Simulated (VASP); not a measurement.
Runs of VASP 6.6.1 on SnO. The structure is that of space group P4/nmm (No. 129), or close to it. The cells are those of the table. 

```csv
cell,gap on the mesh (eV),pressure (GPa),largest force (eV/Å)
"a = 3.937, b = 3.937, c = 4.632 Å, 4 atoms",0.33,-4.3,0.22
"a = 3.937, b = 3.937, c = 4.869 Å, 4 atoms",0.27,(b),0.98
"a = 4.071, b = 4.071, c = 4.632 Å, 4 atoms",0.66,-9.1,0.80
"a = 4.071, b = 4.071, c = 4.513 Å, 4 atoms",0.68,-7.8,0.49
"a = 3.937, b = 3.937, c = 4.751 Å, 4 atoms",(a),-5.9,0.60
```

Alike in all rows: task single point; level PBEsol; potentials or basis VASP PAW PBE potentials, release 64 (Sn_d, O); no spin polarisation; k mesh 10 × 10 × 8; cutoff (eV) 520; smearing gaussian 0.15 eV.

Q: Fill in the values left out.

A: (a) 0.29; (b) -7.3.

Caveats: semilocal functionals underestimate gaps, and a narrow one can read as zero; the PAW data sets were made with another functional, which shifts forces and pressure a little; spin-orbit coupling is left out, which moves the levels of the heavy elements; the cell stands under tension (at least some runs); the stress differs along the axes, from -12 to -4 GPa (at least some runs); the stress differs along the axes, from -11 to -2 GPa (at least some runs).

A k mesh can miss the band edges, and the runs leave out spin-orbit coupling on Sn.

Run times: 5 timed runs behind this (PBEsol single point; inputs of 4 atoms) took 77 to 82 s of wall time each (median 79 s), on one MPI rank of Intel Xeon 6975P-C (Granite Rapids). Launch command: `mpirun -np 1 vasp_std > vasp.out`. The hosts were shared with other jobs, which can slow a run.
